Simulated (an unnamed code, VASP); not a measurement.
**BaTiO3: VASP beside the unnamed code**

```xyz
5
Lattice="3.9588 0.0000 0.0000 0.0000 2.8179 2.8261 0.0000 -2.8179 2.8261" Properties=species:S:1:pos:R:3 pbc="T T T"
Ba    0.0000    0.0000    0.0000
Ti    1.9794    0.0000    2.8961
O     0.0000    0.0000    2.7548
O     1.9794   -1.3712    4.2308
O     1.9794    1.3712    4.2308
```

Alike in both runs: task single point; functional r2SCAN; k mesh 6 × 6 × 6; no spin polarisation.

```csv
,VASP,unnamed code
version,VASP 6.6.1,unnamed code
potentials or method,"VASP PAW PBE potentials, release 64 (Ba_sv, Ti_sv, O), cutoff 520 eV","plane waves, PAW"
occupations,"gaussian, width 0.01 eV",fixed
valence electrons in the cell,40,40
```

The unnamed code gave:

- pressure (GPa): 2.8
- traceless stress, the component that is largest in VASP (GPa): -0.43

Estimate VASP's values.

pressure (GPa): 4.9; traceless stress, the component that is largest in VASP (GPa): -0.42.

VASP's potentials were made for PBE, not for r2SCAN.

Spin-orbit coupling is off throughout.
